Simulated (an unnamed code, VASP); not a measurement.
**Two plane-wave programs on MoS2**

```
S Mo
1.0
     3.15090    0.00000    0.00000
    -1.57545    2.72876    0.00000
     0.00000    0.00000   56.44272
S Mo
6 3
Cartesian
  0.0000 1.8192 20.6009
  0.0000 1.8192 23.7352
  1.5755 0.9096 26.6559
  1.5755 0.9096 29.7868
  0.0000 1.8192 32.7075
  0.0000 1.8192 35.8418
  1.5755 0.9096 22.1689
  0.0000 1.8192 28.2214
  1.5755 0.9096 34.2739
```

Alike in both runs: task single point; functional r2SCAN; k mesh 12 × 12 × 1; occupations gaussian, width 0.02 eV; no spin polarisation.

```csv
,VASP,unnamed code
version,VASP 6.6.1,unnamed code
potentials or method,"VASP PAW PBE potentials, release 64 (S, Mo_sv)","scalar-relativistic, plane waves, PAW"
plane-wave cutoff (eV),520,500
valence electrons in the cell,78,78
```

The unnamed code gave:

| Property | Result |
| --- | --- |
| gap on the k mesh at the Fermi level (eV) | 1.12 |
| least direct gap on the mesh (eV) | 1.83 |
| rms of the force components (eV/Å) | 0.086 |

Q: What did VASP give for the same quantities?

A: gap on the k mesh at the Fermi level (eV): 1.13; least direct gap on the mesh (eV): 1.84; rms of the force components (eV/Å): 0.085.

VASP's potentials were made for PBE, not for r2SCAN. The functional is the same, so the differences come from potentials, cutoffs and numerics. The unnamed code's warnings: xc potential rough in thin density.

Run times:

|  | VASP | unnamed code |
| --- | --- | --- |
| wall time | not given | 63 s |
| run on | 1 core | 2 threads |
| processor | Intel Xeon 8259CL | Intel Xeon Platinum 8488C (Sapphire Rapids) |
| launch command | `mpirun -np 1 vasp_std > vasp.out` | `dft run input.yaml --threads 2 --pin off --max-ram 5120MiB --backend cpu --events-out ev --progress --plain --runs-dir out` |

Each time is that of a single run on a host shared with other jobs, which can slow it. A time includes anything else that the run computed. The unnamed code was a development build.
